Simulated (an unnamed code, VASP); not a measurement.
# Two plane-wave programs on B

```xyz
6
Lattice="1.3983 -2.7496 0.0000 1.3983 2.7496 0.0000 0.0000 0.0000 6.9127" Properties=species:S:1:pos:R:3 pbc="T T T"
B     1.3983    1.9053    5.3263
B     1.3983   -1.9053    5.3263
B     1.3983   -1.9053    1.5864
B     1.3983    1.9053    1.5864
B     1.3983    0.8398    0.0000
B     1.3983   -0.8398    0.0000
```

Alike in both runs: functional PBE; k mesh 14 × 14 × 8; occupations gaussian, width 0.1 eV; no spin polarisation.

The unnamed code relaxed the structure, and its values are those at the end. VASP's run is a single point on that final structure, the one shown.

```csv
,VASP,unnamed code
version,VASP 6.6.1,unnamed code
potentials or method,"VASP PAW PBE potentials, release 64 (B)","scalar-relativistic, plane waves, PAW"
plane-wave cutoff (eV),520,420
valence electrons in the cell,18,18
```

|  | VASP | unnamed code | unnamed code less VASP |
| --- | --- | --- | --- |
| gap on the k mesh at the Fermi level (eV) | none | none | - |
| pressure (GPa) | 0.0 | 0.0 | -0.01 |

A gap of «none» marks a metal or a gap that the smearing closes. With one functional, cell and mesh, what is left measures potentials, basis and numerics.

How long it took:

- unnamed code: 5.7 min of wall time on 1 thread of an Arm Neoverse V1, started by `dft run input.yaml --threads 1 --pin off --max-ram 2560MiB --backend cpu --events-out ev --progress --plain --runs-dir out`.

Each run was timed once on a shared host, so it is rough. The unnamed code's time covers its whole relaxation, of 26 steps. The unnamed code was a development build.
